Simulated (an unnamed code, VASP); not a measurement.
**AlPd4: VASP beside the unnamed code**

The input INCAR:

```
ALGO = Fast
EDIFF = 1E-7
EDIFFG = -0.04
ENCUT = 600
GGA = PE
IBRION = 2
ISIF = 3
ISMEAR = 0
LASPH = True
LCHARG = False
LREAL = False
LWAVE = False
NELM = 80
NSW = 90
PREC = Accurate
SIGMA = 0.1
```

Contents of KPOINTS:

```
k-points
0
Gamma
  6 6 6
```

Contents of POSCAR:

```
AlPd4
1.0
   -2.6369476300      2.6369476300      2.6369476300
    2.6369476300     -2.6369476300      2.6369476300
    2.6369476300      2.6369476300     -2.6369476300
Al Pd
1 4
Direct
    0.0000000000      0.0000000000      0.0000000000
    0.0000000000      0.0000000000      0.5000000000
    0.0000000000      0.5000000000      0.0000000000
    0.5000000000      0.0000000000      0.0000000000
    0.5000000000      0.5000000000      0.5000000000
```

Input for the unnamed code:

```yaml
crystal:
  lattice:
    - [-2.63694763, 2.63694763, 2.63694763]
    - [2.63694763, -2.63694763, 2.63694763]
    - [2.63694763, 2.63694763, -2.63694763]
  atoms:
    - { symbol: Al, position: [0.0, 0.0, 0.0] }
    - { symbol: Pd, position: [0.0, 0.0, 0.5] }
    - { symbol: Pd, position: [0.0, 0.5, 0.0] }
    - { symbol: Pd, position: [0.5, 0.0, 0.0] }
    - { symbol: Pd, position: [0.5, 0.5, 0.5] }
basis:
  ecutwfc: 420
kpoints:
  mp_grid: { grid: [6, 6, 6] }
hamiltonian:
  xc: pbe
scf:
  occupations: { method: gaussian, width: 0.1 }
  lower_state_search: "off"
output:
  forces: true
  stress: true
  eigenvalues: true
relax:
  adjacent_minimum: "off"
  f_tol: 0.04
  max_steps: 70
  cell: { stress_tol: 0.4 }
```

Change from the starting cell: species swapped into the MnGa4 type (Im-3m, No. 229).

Alike in both runs: task relaxation of cell and atoms; functional PBE; k mesh 6 × 6 × 6; occupations gaussian, width 0.1 eV; no spin polarisation.

|  | VASP | unnamed code |
| --- | --- | --- |
| version | VASP 6.6.1 | unnamed code |
| potentials or method | VASP PAW PBE potentials, release 64 (Al, Pd), cutoff 600 eV | scalar-relativistic, plane waves, PAW |
| valence electrons in the cell | 43 | 75 |

VASP gave:

* gap on the k mesh at the Fermi level, each at its own relaxed structure (eV): none
* relaxed volume (Å³/atom): 18.05
* relaxed cell length with the largest relative difference (Å): 4.895

Question: Which values does the unnamed code return?

Answer: gap on the k mesh at the Fermi level, each at its own relaxed structure (eV): none; relaxed volume (Å³/atom): 17.94; relaxed cell length with the largest relative difference (Å): 4.885.

A gap of «none» marks a metal or a gap that the smearing closes. VASP's potentials hold 43 valence electrons a cell and the unnamed code's 75, so a difference there can come from the potentials and not from the codes.

Noted on VASP's run: the volume moved by over 15 %.

How long it took:

- unnamed code: 16 s of wall time on 1 thread of an Arm Neoverse V1, started by `dft run input.yaml --threads 1 --pin off --max-ram 2560MiB --backend cpu --events-out ev --progress --plain --runs-dir out`.

Each run was timed once on a host shared with other jobs, which can slow it. The unnamed code's time covers its whole relaxation, of 5 steps. The unnamed code was a development build. These times show the scale of the cost.
